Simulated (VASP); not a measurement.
Tb2GeO:

```
Tb Ge O
1.0
    -2.65857    2.65857    5.52393
     2.65857   -2.65857    5.52393
     2.65857    2.65857   -5.52393
Tb Ge O
4 2 2
Direct
  0.48936 0.98936 0.50000
  0.01064 0.51064 0.50000
  0.73936 0.73936 0.00000
  0.26064 0.26064 0.00000
  0.25000 0.75000 0.50000
  0.50000 0.50000 0.00000
  0.00000 0.00000 0.00000
  0.75000 0.25000 0.50000
```

The cell was generated, and may not be a known phase.

```yaml
Program: VASP 6.6.1
Task: relaxation of cell and atoms
Functional: PBE
Potentials_or_basis: VASP PAW PBE potentials, release 64 (Tb_3, Ge_d, O), 4f in core
Cutoff: 600 eV
k_mesh: 3 × 3 × 3
Occupations: gaussian, width 0.15 eV
Spin: no spin polarisation
```

At the start: pressure 8.6 GPa; volume 19.52 Å³/atom.

Where does the relaxation end?

Over 9 steps the energy falls by 263.2 meV/atom and the volume is 20.08 Å³/atom (+2.8 %); space group I4_1/amd (No. 141, to 0.1 Å) before and after.

The path:
```
step  energy change (eV)  largest force (eV/Å)  pressure (GPa)  volume (Å³)
   1              0.0000                2.8041            8.64       156.17
   2             -0.7763                0.4619           -6.10       181.13
   3             -0.9316                0.9588           -2.70       172.98
   4             -1.3462                0.9093           -2.25       168.79
   5             -2.0608                0.0947            2.99       156.15
   6             -2.0621                0.3233            1.75       157.83
   7             -2.0678                0.2157            2.34       156.98
   8             -2.0702                0.3238           -1.35       164.27
   9             -2.1059                0.0654            0.39       160.60
```

Final structure:
```
Tb Ge O
1.0
    -2.76764    2.76764    5.24174
     2.76764   -2.76764    5.24174
     2.76764    2.76764   -5.24174
Tb Ge O
4 2 2
Direct
  0.52256 0.02256 0.50000
  0.97744 0.47744 0.50000
  0.77256 0.77256 0.00000
  0.22744 0.22744 0.00000
  0.25000 0.75000 0.50000
  0.50000 0.50000 0.00000
  0.00000 0.00000 0.00000
  0.75000 0.25000 0.50000
```

Caveat: the k points lie up to 0.43 Å⁻¹ apart in the final cell, too coarse for converged energies and pressures of a metal; the run has no spin polarisation; the relaxation stopped at a loose force limit of 0.08 eV/Å, so its end isn't a converged minimum.

The PBE cell relaxation behind this (8 atoms in its input) took 7.6 min of wall time on one MPI rank of Intel Xeon 6975P-C (Granite Rapids). Command: `mpirun -np 1 vasp_std > vasp.out`. The host was shared with other jobs.
